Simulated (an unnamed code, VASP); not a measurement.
# Two plane-wave programs on GaN

Contents of INCAR:

```
ALGO     = Normal         # electronic algorithm
EDIFF    = 1E-6           # SCF threshold, eV
ENCUT    = 520            # plane-wave cutoff, eV
GGA      = PE             # functional
ISIF     = 2              # what is computed and relaxed
ISMEAR   = 0              # smearing method
LASPH    = T              # aspherical terms in the spheres
LCHARG   = F              # write CHGCAR
LREAL    = F              # projectors in reciprocal space
LWAVE    = F              # write WAVECAR
NBANDS   = 16             # bands
NELM     = 60             # most SCF steps
PREC     = Accurate       # precision mode
SIGMA    = 0.05           # smearing width, eV
```

File KPOINTS:

```
k-points
0
Gamma
  12 12 12
```

POSCAR

```
GaN
1.0
    0.2853520473      2.4254924021      2.4254924021
    2.4254924021      0.2853520473      2.4254924021
    2.4254924021      2.4254924021      0.2853520473
Ga N
1 1
Direct
    0.0000000000      0.0000000000      0.0000000000
    0.7500000000      0.7500000000      0.7500000000
```

Input for the unnamed code:

```yaml
crystal:
  lattice:
    - [0.2853520473, 2.4254924021, 2.4254924021]
    - [2.4254924021, 0.2853520473, 2.4254924021]
    - [2.4254924021, 2.4254924021, 0.2853520473]
  atoms:
    - { symbol: Ga, position: [0.0, 0.0, 0.0] }
    - { symbol: "N", position: [0.75, 0.75, 0.75] }
basis:
  ecutwfc: 420
kpoints:
  mp_grid: { grid: [12, 12, 12] }
hamiltonian:
  xc: pbe
scf:
  occupations: { method: gaussian, width: 0.05 }
output:
  forces: true
  stress: true
  eigenvalues: true
```

Alike in both runs: task single point; functional PBE; k mesh 12 × 12 × 12; occupations gaussian, width 0.05 eV; no spin polarisation.

|  | VASP | unnamed code |
| --- | --- | --- |
| version | VASP 6.6.1 | unnamed code |
| potentials or method | VASP PAW PBE potentials, release 64 (Ga_d, N), cutoff 520 eV | scalar-relativistic, plane waves, PAW |
| valence electrons in the cell | 18 | 18 |

|  | VASP | unnamed code | unnamed code less VASP |
| --- | --- | --- | --- |
| gap on the k mesh at the Fermi level (eV) | 0.39 | 0.40 | +0.010 |
| least direct gap on the mesh (eV) | 0.39 | 0.40 | +0.010 |
| pressure (GPa) | 7.8 | 7.7 | -0.04 |
| traceless stress, the component that is largest in VASP (GPa) | -18.25 | -18.19 | +0.061 |
| rms of the force components (eV/Å) | 0.252 | 0.260 | +0.0088 |

Atom by atom the forces differ by 0.009 eV/Å (rms over components).

Run times:

|  | unnamed code | VASP |
| --- | --- | --- |
| wall time | 3 s | not given |
| run on | 1 thread | 1 core |
| processor | Intel Xeon 6975P-C (Granite Rapids) | Intel Xeon Platinum 8259CL (Skylake/Cascade Lake) |
| launch command | `dft run input.yaml --threads 1 --pin off --max-ram 2560MiB --backend cpu --events-out ev --progress --plain --runs-dir out` | `mpirun -np 1 vasp_std > vasp.out` |

Each time is that of a single run on a shared host, so it is rough. A time includes anything else that the run computed. The unnamed code was a development build.
